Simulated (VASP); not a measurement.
# TiO2 (P4_2/mnm) in VASP: further runs, part 2 of 2

VASP 6.6.1. The steps go on from the part before.

## Step 3: Single point, PBE

Input file INCAR:

```
SYSTEM = TiO2
  PREC = Accurate
  ENCUT = 600
  EDIFF = 1E-6
  ISMEAR = 0
  SIGMA = 0.02
  LREAL = .False.
  LASPH = .True.
  NELM = 120
  ALGO = Normal
  ISIF = 2
  LWAVE = .False.
  LCHARG = .False.
  GGA = PE
  NBANDS = 33
  GGA_COMPAT = .False.
```

Input file KPOINTS:

```
Automatic mesh
0
Gamma
  6 6 10
  0 0 0
```

Input file POSCAR:

```
TiO2
1.0
    4.6432757738      0.0000000000      0.0000000000
    0.0000000000      4.6432757738      0.0000000000
    0.0000000000      0.0000000000      2.9638806576
Ti O
2 4
Direct
    0.0000000000      0.0000000000      0.0000000000
    0.5000000000      0.5000000000      0.5000000000
    0.3051287746      0.3051287746      0.0000000000
    0.1948712254      0.8051287746      0.5000000000
    0.6948712254      0.6948712254      0.0000000000
    0.8051287746      0.1948712254      0.5000000000
```

Potentials or basis: VASP PAW PBE potentials, release 64 (Ti_sv, O).

Run with:

```bash
cat potpaw_PBE.64/Ti_sv/POTCAR potpaw_PBE.64/O/POTCAR > POTCAR
mpirun -np 1 vasp_std > vasp.out
```

OUTCAR:

```text
SYSTEM = TiO2
   PREC = Accurate
   ENCUT = 600
   EDIFF = 1E-6
   ISMEAR = 0
   LREAL = .False.
   LASPH = .True.
   NELM = 120
   ISIF = 2
   GGA = PE

 ion  position               nearest neighbor table
   1  0.000  0.000  0.000-   4 1.96   6 1.96   4 1.96   6 1.96   5 2.00   3 2.00
   2  0.500  0.500  0.500-   3 1.96   5 1.96   3 1.96   5 1.96   4 2.00   6 2.00
   3  0.305  0.305  0.000-   2 1.96   2 1.96   1 2.00
   4  0.195  0.805  0.500-   1 1.96   1 1.96   2 2.00
   5  0.695  0.695  0.000-   2 1.96   2 1.96   1 2.00
   6  0.805  0.195  0.500-   1 1.96   1 1.96   2 2.00

  LATTYP: Found a simple tetragonal cell.
 ALAT       =     4.6432757738
 C/A-ratio  =     0.6383167406

  Lattice vectors:

 A1 = (   4.6432757738,   0.0000000000,   0.0000000000)
 A2 = (   0.0000000000,   4.6432757738,   0.0000000000)
 A3 = (   0.0000000000,   0.0000000000,   2.9638806576)

Analysis of symmetry for initial positions (statically):
=====================================================================
 Subroutine PRICEL returns:
 Original cell was already a primitive cell.

 Routine SETGRP: Setting up the symmetry group for a
 simple tetragonal supercell.

 Subroutine GETGRP returns: Found 16 space group operations
 (whereof  8 operations were pure point group operations)
 out of a pool of 16 trial point group operations.

The static configuration has the point symmetry D_2h.
 The point group associated with its full space group is D_4h.

Analysis of symmetry for dynamics (positions and initial velocities):
=====================================================================
 Subroutine PRICEL returns:
 Original cell was already a primitive cell.

 Routine SETGRP: Setting up the symmetry group for a
 simple tetragonal supercell.

 Subroutine GETGRP returns: Found 16 space group operations
[... 126 lines left out ...]
   EFERMI =   0.00;   METHOD = LEGACY
   ISMEAR =     0;   SIGMA  =   0.02  broadening in eV -4-tet -1-fermi 0-gaus
   EFERMI_NEDOS =   21; number of points for ismear=-14 and -15
   IALGO  =     38    algorithm
   IMIX   =      4    mixing-type and parameters
     AMIX     =   0.40;   BMIX     =  1.00
     AMIX_MAG =   1.60;   BMIX_MAG =  1.00
  volume/ion in A,a.u.               =      10.65        71.87
  Fermi-wavevector in a.u.,A,eV,Ry     =   1.488168  2.812230 30.132069  2.214645
  Thomas-Fermi vector in A             =   2.601237
   LORBIT       =      0    0 simple, 1 ext, 2 COOP (PROOUT), +10 PAW based schemes
   GGA     = PE    functional components
   LHFCALC =     F    Hartree Fock is set to
   AEXX    =    0.0000 exact exchange contribution
   IVDW    =     0    specifies the selected vdW correction
   LEPSILON=     F    determine dielectric tensor
   LRPA    =     F    only Hartree local field effects (RPA)
 non-spin polarized calculation
 Gauss-broadening in eV      SIGMA  =   0.02
  energy-cutoff  :      600.00
  volume of cell :       63.90
 maximum number of plane-waves:      2158
 NGX is ok and might be reduce to    40

 number of electron      47.9999980 magnetization

 Free energy of the ion-electron system (eV)
  ---------------------------------------------------
  ext. energy  EPLUGINS =         0.00000000
  ---------------------------------------------------
  free energy    TOTEN  =       -53.68460202 eV

  energy without entropy =      -53.68460202  energy(sigma->0) =      -53.68460202

 E-fermi :   4.6949     XC(G=0): -11.2846

 val. band max:        4.5752117544   @ k =   0.0000   0.0000   0.0000
 cond. band min:       6.4106476594   @ k =   0.0000   0.0000   0.0000
 fundamental gap:      1.8354359049
 Fermi energy:         4.6949286123

 k-point     1 :       0.0000    0.0000    0.0000
  band No.  band energies     occupation
      1     -52.3839      2.00000
      2     -52.3691      2.00000
      3     -28.6710      2.00000
      4     -28.6710      2.00000
      5     -28.5211      2.00000
      6     -28.5211      2.00000
[... 853 lines left out ...]
     32       9.7608      0.00000
     33      10.9131      0.00000

 [... further k-points ...]
[... 5 lines left out ...]
  --------------------------------------------------------------------------------------
  -------------------------------------------------------------------------------------
  Total        0.1330053      0.1330053      0.2509656      0.0000000      0.0000000      0.0000000
  in kB        3.3348004      3.3348004      6.2923823      0.0000000      0.0000000      0.0000000
  external PRESSURE =       4.3206610 kB  Pullay stress =       0.0000000 kB

 VOLUME and BASIS-vectors are now :
 -----------------------------------------------------------------------------
  energy-cutoff  :      600.00
  volume of cell :       63.90
      direct lattice vectors                 reciprocal lattice vectors
     4.643275774  0.000000000  0.000000000     0.215365197  0.000000000  0.000000000
     0.000000000  4.643275774  0.000000000     0.000000000  0.215365197  0.000000000
     0.000000000  0.000000000  2.963880658     0.000000000  0.000000000  0.337395501

 POSITION                                       TOTAL-FORCE (eV/Angst)
 -----------------------------------------------------------------------------------
      0.00000      0.00000      0.00000        -0.000000      0.000000      0.000000
      2.32164      2.32164      1.48194        -0.000000      0.000000      0.000000
      1.41680      1.41680      0.00000        -0.019003     -0.019003     -0.000000
      0.90484      3.73843      1.48194         0.019003     -0.019003     -0.000000
      3.22648      3.22648      0.00000         0.019003      0.019003      0.000000
      3.73843      0.90484      1.48194        -0.019003      0.019003      0.000000
 -----------------------------------------------------------------------------------
    total drift:                                0.000000     -0.000000     -0.000000

  FREE ENERGIE OF THE ION-ELECTRON SYSTEM (eV)
  ---------------------------------------------------
  free  energy   TOTEN  =       -53.6846020183 eV

  energy  without entropy=      -53.6846020183  energy(sigma->0) =      -53.68460202
```

OSZICAR:

```text
N       E                     dE             d eps       ncg     rms          rms(c)
DAV:   1     0.690977915006E+03    0.69098E+03   -0.26397E+04  3968   0.189E+03
DAV:   2     0.323212327765E+02   -0.65866E+03   -0.61094E+03  4329   0.540E+02
DAV:   3    -0.660283400268E+02   -0.98350E+02   -0.96068E+02  5411   0.197E+02
DAV:   4    -0.711231234735E+02   -0.50948E+01   -0.50822E+01  5819   0.427E+01
DAV:   5    -0.713193830440E+02   -0.19626E+00   -0.19622E+00  5269   0.680E+00    0.308E+01
DAV:   6    -0.541362867731E+02    0.17183E+02   -0.76399E+01  5151   0.879E+01    0.115E+01
DAV:   7    -0.540199146897E+02    0.11637E+00   -0.14184E+01  4993   0.340E+01    0.901E+00
DAV:   8    -0.539166416625E+02    0.10327E+00   -0.53298E-01  4877   0.502E+00    0.757E+00
DAV:   9    -0.539471974299E+02   -0.30556E-01   -0.18775E+00  5072   0.157E+01    0.459E+00
DAV:  10    -0.536941667843E+02    0.25303E+00   -0.10504E+00  5061   0.995E+00    0.882E-01
DAV:  11    -0.536864121699E+02    0.77546E-02   -0.42589E-02  4447   0.169E+00    0.490E-01
DAV:  12    -0.536856884881E+02    0.72368E-03   -0.81456E-03  4722   0.768E-01    0.273E-01
DAV:  13    -0.536846320133E+02    0.10565E-02   -0.21664E-03  5328   0.440E-01    0.618E-02
DAV:  14    -0.536846452502E+02   -0.13237E-04   -0.16399E-04  4772   0.928E-02    0.566E-02
DAV:  15    -0.536846010344E+02    0.44216E-04   -0.10434E-04  5392   0.101E-01    0.519E-03
DAV:  16    -0.536846032525E+02   -0.22181E-05   -0.78374E-06  4607   0.224E-02    0.101E-02
DAV:  17    -0.536846020674E+02    0.11851E-05   -0.41567E-06  4333   0.238E-02    0.187E-03
DAV:  18    -0.536846020183E+02    0.49115E-07   -0.40137E-07  2434   0.509E-03
   1 F= -.53684602E+02 E0= -.53684602E+02  d E =-.861478E-20
```

stdout:

```text
POSCAR found type information on POSCAR TiO
 POSCAR found :  2 types and       6 ions
 scaLAPACK will be used
 LDA part: xc-table for (Slater+PW92), standard interpolation
 POSCAR, INCAR and KPOINTS ok, starting setup
 FFT: planning ... GRIDC
 FFT: planning ... GRID_SOFT
 FFT: planning ... GRID
 WAVECAR not read
 entering main loop
```

Wall time 2 min (1 thread of Intel Xeon 8481C, shared host); peak memory 0.27 GiB.

Results:

| Quantity | Value |
| --- | --- |
| Free energy | -53.6846 eV |
| Pressure | 0.4 GPa |
| Largest force | 0.027 eV/Å |
| Band gap on the k mesh | 1.84 eV |

Forces in eV/Å, atoms in the order of the input:
```
Ti   0.000  0.000  0.000
Ti   0.000  0.000  0.000
O   -0.019 -0.019  0.000
O    0.019 -0.019  0.000
O    0.019  0.019  0.000
O   -0.019  0.019  0.000
```

Levels at points of the mesh, in eV from the valence-band top:
| k point | band 20 | band 21 | band 22 | band 23 | band 24 | band 25 | band 26 | band 27 | band 28 | band 29 |
| --- | --- | --- | --- | --- | --- | --- | --- | --- | --- | --- |
| (0.00, 0.00, 0.00) | -1.89 | -0.67 | -0.43 | -0.43 | 0.00 | 1.84 | 2.12 | 2.39 | 2.47 | 2.47 |
| (0.50, 0.00, 0.00) | -2.97 | -1.55 | -1.55 | -0.71 | -0.71 | 2.48 | 2.48 | 2.95 | 2.95 | 3.50 |
| (0.50, 0.50, 0.00) | -2.11 | -1.24 | -1.24 | -1.04 | -1.04 | 1.87 | 1.87 | 2.48 | 2.48 | 3.75 |
| (0.00, 0.00, 0.50) | -2.74 | -2.23 | -2.23 | -1.40 | -1.40 | 2.88 | 2.88 | 3.14 | 3.14 | 3.58 |
| (0.50, 0.00, 0.50) | -2.32 | -1.99 | -1.99 | -0.98 | -0.98 | 1.88 | 1.88 | 3.16 | 3.16 | 3.81 |
| (0.50, 0.50, 0.50) | -2.71 | -1.21 | -1.21 | -0.67 | -0.67 | 2.53 | 2.53 | 3.15 | 3.15 | 3.18 |

## Step 4: How close it comes

Step 2. A measured gap of TiO2 is 3.03 eV (direct; 1.6 K; quoted in “Shallow Valence Band of Rutile GeO2 and P-type Doping”, 2020, arxiv:2011.08928); the calculated 1.84 eV misses it by -1.19 eV. 2 values of this kind are on record in papers (3.03 to 3.05 eV); this one was drawn at random among those near their median. The value is that of PBE on a finite k mesh, which can miss the band edges, without temperature or zero-point motion. Semilocal functionals fall short of measured gaps as a rule.

Step 3. Measured gap of TiO2: 3.03 eV (direct; 1.6 K; quoted in “Shallow Valence Band of Rutile GeO2 and P-type Doping”, 2020, arxiv:2011.08928). This calculation gives 1.84 eV (-1.19 eV). 2 values of this kind are on record in papers (3.03 to 3.05 eV); this one was drawn at random among those near their median. The value is that of PBE on a finite k mesh, which can miss the band edges, without temperature or zero-point motion. Semilocal functionals fall short of measured gaps as a rule.
